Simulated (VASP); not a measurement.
# BiTe in VASP: single point with r2SCAN

Aim: the single point of BiTe with r2SCAN.

All numbers are computed with VASP 6.6.1; they aren't measurements. Logs are shortened: lines on timing, memory, paths and dates and some standing lists are left out, and cuts for length are marked.

### Step 1. The cell of the first run

The cell holds a slab with vacuum, 10 atoms: a = 4.573 Å, b = 6.467 Å, c = 24.145 Å, α = 90.00°, β = 90.00°, γ = 90.00°.

### Step 2. Single point, r2SCAN

File POSCAR:

```
BiTe
1.0
    4.5725400085      0.0000000000      0.0000000000
    0.0000000000      6.4665480945      0.0000000000
    0.0000000000      0.0000000000     24.1450800170
Bi Te
5 5
Direct
    0.5000000000      0.5000000000      0.3106222880
    0.0000000000      0.0000000000      0.4053111440
    0.5000000000      0.5000000000      0.5000000000
    0.0000000000      0.0000000000      0.5946888560
    0.5000000000      0.5000000000      0.6893777120
    0.5000000000      0.0000000000      0.3106222880
    0.0000000000      0.5000000000      0.4053111440
    0.5000000000      0.0000000000      0.5000000000
    0.0000000000      0.5000000000      0.5946888560
    0.5000000000      0.0000000000      0.6893777120
```

File INCAR.step1:

```
SYSTEM = BiTe
PREC = Accurate ; ENCUT = 520
ISMEAR = 0 ; SIGMA = 0.1
LREAL = .False. ; LASPH = .True.
NELM = 60 ; LDIPOL = .True.
IDIPOL = 3 ; DIPOL = 0.5 0.5 0.500
NBANDS = 64 ; GGA = PE
ALGO = Normal ; EDIFF = 1E-4
LWAVE = .True. ; LCHARG = .False.
KPAR = 4
```

File INCAR.step2:

```
SYSTEM = BiTe
PREC = Accurate ; ENCUT = 520
EDIFF = 1E-6 ; ISMEAR = 0
SIGMA = 0.1 ; LREAL = .False.
LASPH = .True. ; NELM = 60
ALGO = Normal ; ISIF = 2
LWAVE = .False. ; LCHARG = .False.
LDIPOL = .True. ; IDIPOL = 3
DIPOL = 0.5 0.5 0.500 ; METAGGA = R2SCAN
LMIXTAU = .True. ; NBANDS = 64
ISTART = 1 ; KPAR = 4
```

File KPOINTS:

```
Automatic mesh
0
Gamma
  8 6 1
  0 0 0
```

Potentials or basis: VASP PAW PBE potentials, release 64 (Bi_d, Te).

Launch:

```bash
> cat potpaw_PBE.64/Bi_d/POTCAR potpaw_PBE.64/Te/POTCAR > POTCAR
> cp INCAR.step1 INCAR
> mpirun -np 4 vasp_std > vasp.out
> cp INCAR.step2 INCAR
> mpirun -np 4 vasp_std > vasp.out
```

OUTCAR:

```text
SYSTEM = BiTe
   PREC = Accurate
   ENCUT = 520
   EDIFF = 1E-6
   ISMEAR = 0
   LREAL = .False.
   LASPH = .True.
   NELM = 60
   ISIF = 2
   METAGGA = R2SCAN
   ISTART = 1

 ion  position               nearest neighbor table
   1  0.500  0.500  0.311-   6 3.23   6 3.23   7 3.23   7 3.23
   2  0.000  0.000  0.405-   7 3.23   7 3.23   8 3.23   8 3.23   6 3.23   6 3.23
   3  0.500  0.500  0.500-   8 3.23   8 3.23   9 3.23   7 3.23   7 3.23   9 3.23
   4  0.000  0.000  0.595-   9 3.23   9 3.23   8 3.23   8 3.23  10 3.23  10 3.23
   5  0.500  0.500  0.689-  10 3.23  10 3.23   9 3.23   9 3.23
   6  0.500  0.000  0.311-   1 3.23   1 3.23   2 3.23   2 3.23
   7  0.000  0.500  0.405-   2 3.23   2 3.23   3 3.23   3 3.23   1 3.23   1 3.23
   8  0.500  0.000  0.500-   3 3.23   3 3.23   4 3.23   2 3.23   2 3.23   4 3.23
   9  0.000  0.500  0.595-   4 3.23   4 3.23   3 3.23   3 3.23   5 3.23   5 3.23
  10  0.500  0.000  0.689-   5 3.23   5 3.23   4 3.23   4 3.23

  LATTYP: Found a simple orthorhombic cell.
 ALAT       =     4.5725400085
 B/A-ratio  =     1.4142135624
 C/A-ratio  =     5.2804524339

  Lattice vectors:

 A1 = (   4.5725400085,   0.0000000000,   0.0000000000)
 A2 = (   0.0000000000,   6.4665480945,   0.0000000000)
 A3 = (   0.0000000000,   0.0000000000,  24.1450800170)

Analysis of symmetry for initial positions (statically):
=====================================================================
 Subroutine PRICEL returns:
 Original cell was already a primitive cell.

 Routine SETGRP: Setting up the symmetry group for a
 simple orthorhombic supercell.

 Subroutine GETGRP returns: Found  8 space group operations
 (whereof  8 operations were pure point group operations)
 out of a pool of  8 trial point group operations.

The static configuration has the point symmetry D_2h.

Analysis of symmetry for dynamics (positions and initial velocities):
=====================================================================
 Subroutine PRICEL returns:
 Original cell was already a primitive cell.

 Routine SETGRP: Setting up the symmetry group for a
 simple orthorhombic supercell.

 Subroutine GETGRP returns: Found  8 space group operations
 (whereof  8 operations were pure point group operations)
 out of a pool of  8 trial point group operations.

The dynamic configuration has the point symmetry D_2h.

 Subroutine INISYM returns: Found  8 space group operations
 (whereof  8 operations are pure point group operations),
 and found     1 'primitive' translations

----------------------------------------------------------------------------------------

                                     Primitive cell

  volume of cell :     713.9350

  direct lattice vectors                    reciprocal lattice vectors
     4.572540008  0.000000000  0.000000000     0.218696829  0.000000000  0.000000000
     0.000000000  6.466548095  0.000000000     0.000000000  0.154642011  0.000000000
     0.000000000  0.000000000 24.145080017     0.000000000  0.000000000  0.041416305

  length of vectors
     4.572540008  6.466548095 24.145080017     0.218696829  0.154642011  0.041416305

  position of ions in fractional coordinates (direct lattice)
     0.500000000  0.500000000  0.310622288
     0.000000000  0.000000000  0.405311144
     0.500000000  0.500000000  0.500000000
     0.000000000  0.000000000  0.594688856
     0.500000000  0.500000000  0.689377712
     0.500000000  0.000000000  0.310622288
     0.000000000  0.500000000  0.405311144
     0.500000000  0.000000000  0.500000000
     0.000000000  0.500000000  0.594688856
     0.500000000  0.000000000  0.689377712

  ion indices of the primitive-cell ions
   primitive index   ion index
                 1           1
                 2           2
                 3           3
                 4           4
                 5           5
                 6           6
                 7           7
                 8           8
                 9           9
                10          10

----------------------------------------------------------------------------------------

 KPOINTS: Automatic mesh

Automatic generation of k-mesh.
 Grid dimensions read from file:
 generate k-points for:    8    6    1

 Generating k-lattice:

  Cartesian coordinates                     Fractional coordinates (reciprocal lattice)
     0.027337104  0.000000000  0.000000000     0.125000000  0.000000000  0.000000000
     0.000000000  0.025773668  0.000000000     0.000000000  0.166666667  0.000000000
     0.000000000  0.000000000  0.041416305     0.000000000  0.000000000  1.000000000

  Length of vectors
     0.027337104  0.025773668  0.041416305

  Shift w.r.t. Gamma in fractional coordinates (k-lattice)
     0.000000000  0.000000000  0.000000000

 Subroutine IBZKPT returns following result:
 ===========================================

 Found     20 irreducible k-points:

 Following reciprocal coordinates:
            Coordinates               Weight
  0.000000  0.000000  0.000000      1.000000
  0.125000  0.000000  0.000000      2.000000
  0.250000  0.000000  0.000000      2.000000
  0.375000  0.000000  0.000000      2.000000
  0.500000  0.000000  0.000000      1.000000
  0.000000  0.166667  0.000000      2.000000
[... 12 lines left out ...]
  0.375000  0.500000  0.000000      2.000000
  0.500000  0.500000  0.000000      1.000000
   k-points           NKPTS =     20   k-points in BZ     NKDIM =     20   number of bands    NBANDS=     64
   number of dos      NEDOS =    301   number of ions     NIONS =     10
   total plane-waves  NPLWV = 311040
   dimension x,y,z NGX =    36 NGY =   48 NGZ =  180
   dimension x,y,z NGXF=    72 NGYF=   96 NGZF=  360
   ions per type =               5   5
   NGX,Y,Z   is equivalent  to a cutoff of  13.09, 12.34, 12.39 a.u.
   NGXF,Y,Z  is equivalent  to a cutoff of  26.18, 24.68, 24.79 a.u.
 SYSTEM =  BiTe
   PREC   = accura    normal or accurate (medium, high low for compatibility)
   ISTART =      1    job   : 0-new  1-cont  2-samecut
   ICHARG =      0    charge: 1-file 2-atom 10-const
   ISPIN  =      1    spin polarized calculation?
   LNONCOLLINEAR =      F non collinear calculations
   LSORBIT =      F    spin-orbit coupling
   LASPH  =      T    aspherical Exc in radial PAW
   ENCUT  =  520.0 eV  38.22 Ry    6.18 a.u.   8.50 12.02 44.89*2*pi/ulx,y,z
   NELM   =     60;   NELMIN=  2; NELMDL=  0     # of ELM steps
   EDIFF  = 0.1E-05   stopping-criterion for ELM
   LREAL  =      F    real-space projection
   EDIFFG = 0.1E-04   stopping-criterion for IOM
   NSW    =      0    number of steps for IOM
   IBRION =     -1    ionic relax: 0-MD 1-quasi-New 2-CG
   NFREE  =      0    steps in history (QN), initial steepest desc. (CG)
   ISIF   =      2    stress and relaxation
   ISYM   =      2    0-nonsym 1-usesym 2-fastsym
   POTIM  = 0.5000    time-step for ionic-motion
   TEBEG  =    0.0;   TEEND  =   0.0 temperature during run
   PSTRESS=    0.0 pullay stress
   NELECT =     105.0000    total number of electrons
   NUPDOWN=      -1.0000    fix difference up-down
   EMIN   =  10.00;   EMAX   =-10.00  energy-range for DOS
   EFERMI =   0.00;   METHOD = LEGACY
   ISMEAR =     0;   SIGMA  =   0.10  broadening in eV -4-tet -1-fermi 0-gaus
   EFERMI_NEDOS =   21; number of points for ismear=-14 and -15
   IALGO  =     38    algorithm
   IMIX   =      4    mixing-type and parameters
     AMIX     =   0.40;   BMIX     =  1.00
     AMIX_MAG =   1.60;   BMIX_MAG =  1.00
  volume/ion in A,a.u.               =      71.39       481.79
  Fermi-wavevector in a.u.,A,eV,Ry     =   0.864142  1.632991 10.160030  0.746741
  Thomas-Fermi vector in A             =   1.982195
   LORBIT       =      0    0 simple, 1 ext, 2 COOP (PROOUT), +10 PAW based schemes
   METAGGA = R2SCAN    functional components
   LHFCALC =     F    Hartree Fock is set to
   AEXX    =    0.0000 exact exchange contribution
   IVDW    =     0    specifies the selected vdW correction
   LEPSILON=     F    determine dielectric tensor
   LRPA    =     F    only Hartree local field effects (RPA)
 non-spin polarized calculation
 Gauss-broadening in eV      SIGMA  =   0.10
  energy-cutoff  :      520.00
  volume of cell :      713.94
 maximum number of plane-waves:     19292
 NGX is ok and might be reduce to    36

 dipolmoment           0.000000      0.000000      0.000000 electrons x Angstroem

 number of electron     105.0000040 magnetization

 dipolmoment           0.000000      0.000000     -0.000000 electrons x Angstroem

 Free energy of the ion-electron system (eV)
  ---------------------------------------------------
  ext. energy  EPLUGINS =         0.00000000
  ---------------------------------------------------
  free energy    TOTEN  =      -418.76997467 eV

  energy without entropy =     -418.72293525  energy(sigma->0) =     -418.74645496

 E-fermi :   0.7940     XC(G=0):  -5.2641

 val. band max:        0.7816144437   @ k =   0.3750   0.5000   0.0000
 cond. band min:       0.8132194536   @ k =   0.5000   0.5000   0.0000
 fundamental gap:      0.0316050099
 Fermi energy:         0.7940234267

 k-point     1 :       0.0000    0.0000    0.0000
  band No.  band energies     occupation
      1     -23.4848      2.00000
      2     -23.4826      2.00000
      3     -23.4818      2.00000
      4     -23.4801      2.00000
      5     -23.4414      2.00000
      6     -23.4410      2.00000
[... 56 lines left out ...]
     63       3.9680      0.00000
     64       4.5080      0.00000

 k-point     2 :       0.1250    0.0000    0.0000
  band No.  band energies     occupation
      1     -23.4858      2.00000
      2     -23.4827      2.00000
      3     -23.4816      2.00000
      4     -23.4790      2.00000
      5     -23.4413      2.00000
      6     -23.4412      2.00000
[... 1262 lines left out ...]
     63       3.8513      0.00000
     64       3.9414      0.00000

------------------------ aborting loop because EDIFF is reached ----------------------------------------

 vacuum level on the upper side and lower side of the slab       (xc-potential included)         0.017         0.017

  FORCE on cell =-STRESS in cart. coord.  units (eV):
  Direction    XX          YY          ZZ          XY          YZ          ZX
  --------------------------------------------------------------------------------------
  -------------------------------------------------------------------------------------
  Total       -6.6588318     -1.0007294     -4.7980207     -0.0000000      0.0000000      0.0000000
  in kB      -14.9434182     -2.2457870    -10.7674788     -0.0000000      0.0000000      0.0000000
  external PRESSURE =      -9.3188947 kB  Pullay stress =       0.0000000 kB

 VOLUME and BASIS-vectors are now :
 -----------------------------------------------------------------------------
  energy-cutoff  :      520.00
  volume of cell :      713.94
      direct lattice vectors                 reciprocal lattice vectors
     4.572540008  0.000000000  0.000000000     0.218696829  0.000000000  0.000000000
     0.000000000  6.466548095  0.000000000     0.000000000  0.154642011  0.000000000
     0.000000000  0.000000000 24.145080017     0.000000000  0.000000000  0.041416305

 POSITION                                       TOTAL-FORCE (eV/Angst)
 -----------------------------------------------------------------------------------
      2.28627      3.23327      7.50000         0.000000      0.000000      0.338510
      0.00000      0.00000      9.78627         0.000000      0.000000     -0.806879
      2.28627      3.23327     12.07254         0.000000      0.000000      0.000000
      0.00000      0.00000     14.35881         0.000000      0.000000      0.806879
      2.28627      3.23327     16.64508         0.000000      0.000000     -0.338510
      2.28627      0.00000      7.50000         0.000000      0.000000      0.781100
      0.00000      3.23327      9.78627         0.000000      0.000000     -0.398905
      2.28627      0.00000     12.07254         0.000000      0.000000      0.000000
      0.00000      3.23327     14.35881         0.000000     -0.000000      0.398905
      2.28627      0.00000     16.64508         0.000000     -0.000000     -0.781100
 -----------------------------------------------------------------------------------
    total drift:                                0.000000      0.000000      0.000000

  FREE ENERGIE OF THE ION-ELECTRON SYSTEM (eV)
  ---------------------------------------------------
  free  energy   TOTEN  =      -418.7699746672 eV

  energy  without entropy=     -418.7229352482  energy(sigma->0) =     -418.74645496

 vacuum level on the upper side and lower side of the slab         5.197         5.197
```

Run time: 13 min. Hardware: 4 MPI ranks of Intel Xeon Platinum 8488C (Sapphire Rapids), shared host; peak memory 1.2 GiB.

What came out:

* Free energy: -418.7700 eV
* Largest force: 0.807 eV/Å
* Band gap on the k mesh: zero (an odd number of electrons rules out a gap without spin polarisation)

Forces in eV/Å, atoms in the order of the input:
```
Bi   0.000  0.000  0.339
Bi   0.000  0.000 -0.807
Bi   0.000  0.000  0.000
Bi   0.000  0.000  0.807
Bi   0.000  0.000 -0.339
Te   0.000  0.000  0.781
Te   0.000  0.000 -0.399
Te   0.000  0.000  0.000
Te   0.000  0.000  0.399
Te   0.000  0.000 -0.781
```

Caveat: the PAW data sets were made with another functional, which shifts forces and pressure a little; spin-orbit coupling is left out, which moves the levels of the heavy elements; an odd number of electrons without spin polarisation forces a metal; a magnetic or distorted state may lie lower.

The gap in the log of VASP goes by the Fermi energy; the results here count the filled bands.